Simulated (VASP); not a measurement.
# CdTe (F-43m) in VASP: relaxation of cell and atoms with LDA

Aim: the relaxation of cell and atoms of CdTe with LDA.

Program: VASP 6.6.1. These are calculated values, not measurements. Logs are shortened: lines on timing, memory, paths and dates and some standing lists are left out, and cuts for length are marked.

**1. The cell of the first run**

The structure is cubic, space group F-43m (No. 216). The conventional cell has a = 6.564 Å, b = 6.564 Å, c = 6.564 Å, α = 90.00°, β = 90.00°, γ = 90.00°. Cd (site symmetry -43m) has 4 Te at 2.84 Å within 3.7 Å. Within 3.7 Å of Te (site symmetry -43m) lie 4 Cd at 2.84 Å.

**2. Relaxation of cell and atoms, LDA**

INCAR

```
  ALGO = Normal
  EDIFF = 1E-7
  EDIFFG = -0.002
  ENCUT = 500
  GGA = CA
  GGA_COMPAT = F
  IBRION = 2
  ISIF = 3
  ISMEAR = 0
  LASPH = T
  LCHARG = F
  LREAL = F
  LWAVE = F
  NELM = 120
  NELMIN = 4
  NSW = 100
  PREC = Accurate
  SIGMA = 0.02
```

KPOINTS

```
k-points
0
Gamma
  8 8 8
```

POSCAR

```
CdTe
1.0
    0.0000000000      3.2821135600      3.2821135600
    3.2821135600      0.0000000000      3.2821135600
    3.2821135600      3.2821135600      0.0000000000
Cd Te
1 1
Direct
    0.0000000000      0.0000000000      0.0000000000
    0.7500000000      0.7500000000      0.7500000000
```

Potentials or basis: VASP PAW LDA potentials, release 64 (Cd, Te).

On the command line:

```console
$ cat potpaw_LDA.64/Cd/POTCAR potpaw_LDA.64/Te/POTCAR > POTCAR
$ mpirun -np 1 vasp_std > vasp.out
```

OUTCAR:

```text
EDIFF = 1E-7
   EDIFFG = -0.002
   ENCUT = 500
   GGA = CA
   IBRION = 2
   ISIF = 3
   ISMEAR = 0
   LASPH = T
   LREAL = F
   NELM = 120
   NELMIN = 4
   NSW = 100
   PREC = Accurate

 ion  position               nearest neighbor table
   1  0.000  0.000  0.000-   2 2.84   2 2.84   2 2.84   2 2.84
   2  0.750  0.750  0.750-   1 2.84   1 2.84   1 2.84   1 2.84

  LATTYP: Found a face centered cubic cell.
 ALAT       =     6.5642271200

  Lattice vectors:

 A1 = (   0.0000000000,   3.2821135600,   3.2821135600)
 A2 = (   3.2821135600,   0.0000000000,   3.2821135600)
 A3 = (   3.2821135600,   3.2821135600,   0.0000000000)

Analysis of symmetry for initial positions (statically):
=====================================================================
 Subroutine PRICEL returns:
 Original cell was already a primitive cell.

 Routine SETGRP: Setting up the symmetry group for a
 face centered cubic supercell.

 Subroutine GETGRP returns: Found 24 space group operations
 (whereof 24 operations were pure point group operations)
 out of a pool of 48 trial point group operations.

The static configuration has the point symmetry T_d .

Analysis of symmetry for dynamics (positions and initial velocities):
=====================================================================
 Subroutine PRICEL returns:
 Original cell was already a primitive cell.

 Routine SETGRP: Setting up the symmetry group for a
 face centered cubic supercell.

 Subroutine GETGRP returns: Found 24 space group operations
 (whereof 24 operations were pure point group operations)
 out of a pool of 48 trial point group operations.

The dynamic configuration has the point symmetry T_d .

 Subroutine INISYM returns: Found 24 space group operations
 (whereof 24 operations are pure point group operations),
 and found     1 'primitive' translations

----------------------------------------------------------------------------------------

                                     Primitive cell

  volume of cell :      70.7116

  direct lattice vectors                    reciprocal lattice vectors
     0.000000000  3.282113560  3.282113560    -0.152340859  0.152340859  0.152340859
     3.282113560  0.000000000  3.282113560     0.152340859 -0.152340859  0.152340859
     3.282113560  3.282113560  0.000000000     0.152340859  0.152340859 -0.152340859

  length of vectors
     4.641609510  4.641609510  4.641609510     0.263862108  0.263862108  0.263862108

  position of ions in fractional coordinates (direct lattice)
     0.000000000  0.000000000  0.000000000
     0.750000000  0.750000000  0.750000000

  ion indices of the primitive-cell ions
   primitive index   ion index
                 1           1
                 2           2

----------------------------------------------------------------------------------------

 KPOINTS: k-points

Automatic generation of k-mesh.
 Grid dimensions read from file:
 generate k-points for:    8    8    8

 Generating k-lattice:

  Cartesian coordinates                     Fractional coordinates (reciprocal lattice)
    -0.019042607  0.019042607  0.019042607     0.125000000  0.000000000  0.000000000
     0.019042607 -0.019042607  0.019042607     0.000000000  0.125000000  0.000000000
     0.019042607  0.019042607 -0.019042607     0.000000000  0.000000000  0.125000000

  Length of vectors
     0.032982764  0.032982764  0.032982764

  Shift w.r.t. Gamma in fractional coordinates (k-lattice)
     0.000000000  0.000000000  0.000000000

 Subroutine IBZKPT returns following result:
 ===========================================

 Found     29 irreducible k-points:

 Following reciprocal coordinates:
            Coordinates               Weight
  0.000000  0.000000  0.000000      1.000000
  0.125000  0.000000  0.000000      8.000000
  0.250000  0.000000  0.000000      8.000000
  0.375000  0.000000  0.000000      8.000000
  0.500000  0.000000  0.000000      4.000000
  0.125000  0.125000  0.000000      6.000000
[... 16 lines left out ...]
  0.500000  0.250000  0.125000     48.000000
 -0.375000  0.250000  0.125000     24.000000
 [... further k-points ...]
   k-points           NKPTS =     29   k-points in BZ     NKDIM =     29   number of bands    NBANDS=     13
   number of dos      NEDOS =    301   number of ions     NIONS =      2
   total plane-waves  NPLWV =  46656
   dimension x,y,z NGX =    36 NGY =   36 NGZ =   36
   dimension x,y,z NGXF=    72 NGYF=   72 NGZF=   72
   ions per type =               1   1
   NGX,Y,Z   is equivalent  to a cutoff of  12.89, 12.89, 12.89 a.u.
   NGXF,Y,Z  is equivalent  to a cutoff of  25.79, 25.79, 25.79 a.u.
 SYSTEM =  unknown system
   PREC   = accura    normal or accurate (medium, high low for compatibility)
   ISTART =      0    job   : 0-new  1-cont  2-samecut
   ICHARG =      2    charge: 1-file 2-atom 10-const
   ISPIN  =      1    spin polarized calculation?
   LNONCOLLINEAR =      F non collinear calculations
   LSORBIT =      F    spin-orbit coupling
   LASPH  =      T    aspherical Exc in radial PAW
   ENCUT  =  500.0 eV  36.75 Ry    6.06 a.u.   8.46  8.46  8.46*2*pi/ulx,y,z
   NELM   =    120;   NELMIN=  4; NELMDL= -5     # of ELM steps
   EDIFF  = 0.1E-06   stopping-criterion for ELM
   LREAL  =      F    real-space projection
   EDIFFG = -.2E-02   stopping-criterion for IOM
   NSW    =    100    number of steps for IOM
   IBRION =      2    ionic relax: 0-MD 1-quasi-New 2-CG
   NFREE  =      1    steps in history (QN), initial steepest desc. (CG)
   ISIF   =      3    stress and relaxation
   ISYM   =      2    0-nonsym 1-usesym 2-fastsym
   POTIM  = 0.5000    time-step for ionic-motion
   TEBEG  =    0.0;   TEEND  =   0.0 temperature during run
   PSTRESS=    0.0 pullay stress
   NELECT =      18.0000    total number of electrons
   NUPDOWN=      -1.0000    fix difference up-down
   EMIN   =  10.00;   EMAX   =-10.00  energy-range for DOS
   EFERMI =   0.00;   METHOD = LEGACY
   ISMEAR =     0;   SIGMA  =   0.02  broadening in eV -4-tet -1-fermi 0-gaus
   EFERMI_NEDOS =   21; number of points for ismear=-14 and -15
   IALGO  =     38    algorithm
   IMIX   =      4    mixing-type and parameters
     AMIX     =   0.40;   BMIX     =  1.00
     AMIX_MAG =   1.60;   BMIX_MAG =  1.00
  volume/ion in A,a.u.               =      35.36       238.59
  Fermi-wavevector in a.u.,A,eV,Ry     =   1.037533  1.960654 14.646338  1.076475
  Thomas-Fermi vector in A             =   2.171976
   LORBIT       =      0    0 simple, 1 ext, 2 COOP (PROOUT), +10 PAW based schemes
   GGA     = CA    functional components
   LHFCALC =     F    Hartree Fock is set to
   AEXX    =    0.0000 exact exchange contribution
   IVDW    =     0    specifies the selected vdW correction
   LEPSILON=     F    determine dielectric tensor
   LRPA    =     F    only Hartree local field effects (RPA)
 conjugate gradient relaxation of ions
 non-spin polarized calculation
 Gauss-broadening in eV      SIGMA  =   0.02
  energy-cutoff  :      500.00
  volume of cell :       70.71
 maximum number of plane-waves:      1814
 NGX is ok and might be reduce to    36

--------------------------------------- Ionic step        1  -------------------------------------------

 number of electron      18.0000006 magnetization

 Free energy of the ion-electron system (eV)
  ---------------------------------------------------
  ext. energy  EPLUGINS =         0.00000000
  ---------------------------------------------------
  free energy    TOTEN  =        -6.01221859 eV

  energy without entropy =       -6.01221859  energy(sigma->0) =       -6.01221859

------------------------ aborting loop because EDIFF is reached ----------------------------------------

  FORCE on cell =-STRESS in cart. coord.  units (eV):
  Direction    XX          YY          ZZ          XY          YZ          ZX
  --------------------------------------------------------------------------------------
  -------------------------------------------------------------------------------------
  Total       -1.1484368     -1.1484368     -1.1484368      0.0000000      0.0000000      0.0000000
  in kB      -26.0211736    -26.0211736    -26.0211736      0.0000000      0.0000000      0.0000000
  external PRESSURE =     -26.0211736 kB  Pullay stress =       0.0000000 kB
[... 57 lines left out ...]
  energy  without entropy=       -6.0480840954  energy(sigma->0) =       -6.04808410

--------------------------------------- Ionic step        3  -------------------------------------------

 number of electron      17.9999994 magnetization

 Free energy of the ion-electron system (eV)
  ---------------------------------------------------
  ext. energy  EPLUGINS =         0.00000000
  ---------------------------------------------------
  free energy    TOTEN  =        -6.05126441 eV

  energy without entropy =       -6.05126441  energy(sigma->0) =       -6.05126441

 E-fermi :   2.5620     XC(G=0):  -9.0675

 val. band max:        2.4167121152   @ k =   0.0000   0.0000   0.0000
 cond. band min:       3.0540183899   @ k =   0.0000   0.0000   0.0000
 fundamental gap:      0.6373062747
 Fermi energy:         2.5620172818

 k-point     1 :       0.0000    0.0000    0.0000
  band No.  band energies     occupation
      1      -8.9875      2.00000
      2      -5.9757      2.00000
      3      -5.9757      2.00000
      4      -5.9757      2.00000
      5      -5.6903      2.00000
      6      -5.6903      2.00000
      7       2.4167      2.00000
      8       2.4167      2.00000
      9       2.4167      2.00000
     10       3.0540      0.00000
     11       6.8983      0.00000
     12       6.8983      0.00000
     13       6.8983      0.00000
[... 353 lines left out ...]
 k-point    24 :      -0.3750    0.2500    0.1250
  band No.  band energies     occupation
      1      -8.4909      2.00000
      2      -5.8799      2.00000
      3      -5.8655      2.00000
      4      -5.7089      2.00000
      5      -5.6852      2.00000
      6      -5.2205      2.00000
      7      -2.0400      2.00000
      8       0.2105      2.00000
      9       1.0591      2.00000
     10       5.5913      0.00000
     11       6.8521      0.00000
     12       8.3311      0.00000
     13       9.5348      0.00000

 [... further k-points ...]

------------------------ aborting loop because EDIFF is reached ----------------------------------------

  FORCE on cell =-STRESS in cart. coord.  units (eV):
  Direction    XX          YY          ZZ          XY          YZ          ZX
  --------------------------------------------------------------------------------------
  -------------------------------------------------------------------------------------
  Total        0.0002952      0.0002952      0.0002952      0.0000000      0.0000000      0.0000000
  in kB        0.0071459      0.0071459      0.0071459      0.0000000      0.0000000      0.0000000
  external PRESSURE =       0.0071459 kB  Pullay stress =       0.0000000 kB
[... 17 lines left out ...]
  FREE ENERGIE OF THE ION-ELECTRON SYSTEM (eV)
  ---------------------------------------------------
  free  energy   TOTEN  =        -6.0512644113 eV

  energy  without entropy=       -6.0512644113  energy(sigma->0) =       -6.05126441

 reached required accuracy - stopping structural energy minimisation
```

Run time: 76 s. Hardware: 1 thread of Intel Xeon 8481C, shared host; peak memory 0.19 GiB.

What came out:

```yaml
Free_energy: -6.0513 eV
Relaxed_volume: 33.09 Å³/atom
Relaxed_cell: a = 4.540 Å, b = 4.540 Å, c = 4.540 Å, α = 60.00°, β = 60.00°, γ = 60.00°
Space_group_after_relaxing_to_0.1_Å: F-43m (No. 216)
Energy_gained_by_relaxing: 19.5 meV/atom
Ionic_steps: 3
Pressure_after_relaxing: 0.0 GPa
Band_gap_on_the_k_mesh: 0.64 eV
```

The path:
| step | energy change (eV) | largest force (eV/Å) | pressure (GPa) | volume (Å³) |
| --- | --- | --- | --- | --- |
| 1 | 0.0000 | 0.0000 | -2.60 | 70.71 |
| 2 | -0.0359 | 0.0000 | 0.87 | 65.00 |
| 3 | -0.0390 | 0.0000 | 0.00 | 66.18 |

Final structure:
```xyz
2
Lattice="0.0000 3.2105 3.2105 3.2105 0.0000 3.2105 3.2105 3.2105 0.0000" Properties=species:S:1:pos:R:3 pbc="T T T"
Cd    0.0000    0.0000    0.0000
Te    4.8158    4.8158    4.8158
```

Levels at points of the mesh, in eV from the valence-band top:
| k point | band 6 | band 7 | band 8 | band 9 | band 10 | band 11 | band 12 | band 13 |
| --- | --- | --- | --- | --- | --- | --- | --- | --- |
| (0.00, 0.00, 0.00) | -8.11 | 0.00 | 0.00 | 0.00 | 0.64 | 4.48 | 4.48 | 4.48 |
| (0.50, 0.00, 0.00) | -7.74 | -4.66 | -0.83 | -0.83 | 1.69 | 5.08 | 5.08 | 6.88 |
| (0.50, 0.50, 0.00) | -7.59 | -4.52 | -1.99 | -1.99 | 2.38 | 2.54 | 8.79 | 9.13 |

Caveat: semilocal functionals underestimate gaps, and a narrow one can read as zero; spin-orbit coupling is left out, which moves the levels of the heavy elements.
